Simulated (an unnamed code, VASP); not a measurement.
## Cd: VASP beside the unnamed code

```
Cd
1.0
    -1.56578    1.56578    2.21457
     1.56578   -1.56578    2.21457
     1.56578    1.56578   -2.21457
Cd
1
Direct
  0.00000 0.00000 0.00000
```

Alike in both runs: functional r2SCAN; k mesh 24 × 24 × 24; occupations gaussian, width 0.1 eV; no spin polarisation.

The unnamed code relaxed the structure, and its values are those at the end. VASP's run is a single point on that final structure, the one shown.

|  | VASP | unnamed code |
| --- | --- | --- |
| version | VASP 6.6.1 | unnamed code |
| potentials or method | VASP PAW PBE potentials, release 64 (Cd) | scalar-relativistic, plane waves, PAW |
| plane-wave cutoff (eV) | 520 | 500 |
| valence electrons in the cell | 12 | 20 |

|  | VASP | unnamed code | unnamed code less VASP |
| --- | --- | --- | --- |
| gap on the k mesh at the Fermi level (eV) | none | none | - |
| pressure (GPa) | 0.3 | 0.0 | -0.31 |

VASP's potentials were made for PBE, not for r2SCAN. A gap of «none» marks a metal or a gap that the smearing closes. With one functional, cell and mesh, what is left measures potentials, basis and numerics. VASP's potentials hold 12 valence electrons a cell and the unnamed code's 20, so a difference there can come from the potentials and not from the codes.
